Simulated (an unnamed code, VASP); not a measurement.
## One calculation of Sc4Te, two programs

```
CELL_PARAMETERS angstrom
-3.01168 3.01168 3.01168
3.01168 -3.01168 3.01168
3.01168 3.01168 -3.01168
ATOMIC_POSITIONS crystal
Sc 0.00000 0.00000 0.50000
Sc 0.50000 0.00000 0.00000
Sc 0.00000 0.50000 0.00000
Sc 0.50000 0.50000 0.50000
Te 0.00000 0.00000 0.00000
```

Change from the starting cell: species swapped into the Hg4Pt type (Im-3m, No. 229).

Alike in both runs: task relaxation of cell and atoms; functional PBE; k mesh 4 × 4 × 4; occupations gaussian, width 0.1 eV; no spin polarisation.

|  | VASP | unnamed code |
| --- | --- | --- |
| version | VASP 6.6.1 | unnamed code |
| potentials or method | VASP PAW PBE potentials, release 64 (Sc_sv, Te), cutoff 600 eV | scalar-relativistic, plane waves, PAW |
| valence electrons in the cell | 50 | 60 |

```tsv
	VASP	unnamed code	unnamed code less VASP
gap on the k mesh at the Fermi level, each at its own relaxed structure (eV)	none	none	-
relaxed volume (Å³/atom)	29.08	29.01	-0.070
relaxed cell length with the largest relative difference (Å)	5.737	5.733	-0.0046
```

A gap of «none» marks a metal or a gap that the smearing closes. VASP's potentials hold 50 valence electrons a cell and the unnamed code's 60, so a difference there can come from the potentials and not from the codes.

The k mesh is coarse, so the values compare programs but aren't converged. Neither program's run includes spin-orbit coupling. Noted on VASP's run: the volume moved by over 15 %.

How long it took:

|  | VASP | unnamed code |
| --- | --- | --- |
| wall time | not given | 15 s |
| run on | 1 core | 1 thread |
| processor | Intel Xeon 6975P-C (Granite Rapids) | Arm Neoverse V2 |
| launch command | `mpirun -np 1 vasp_std > vasp.out` | `dft run input.yaml --threads 1 --pin off --max-ram 2560MiB --backend cpu --events-out ev --progress --plain --runs-dir out` |

Each run was timed once on a shared host, so it is rough. The unnamed code's time covers its whole relaxation, of 7 steps. The unnamed code was a development build. These times show the scale of the cost.
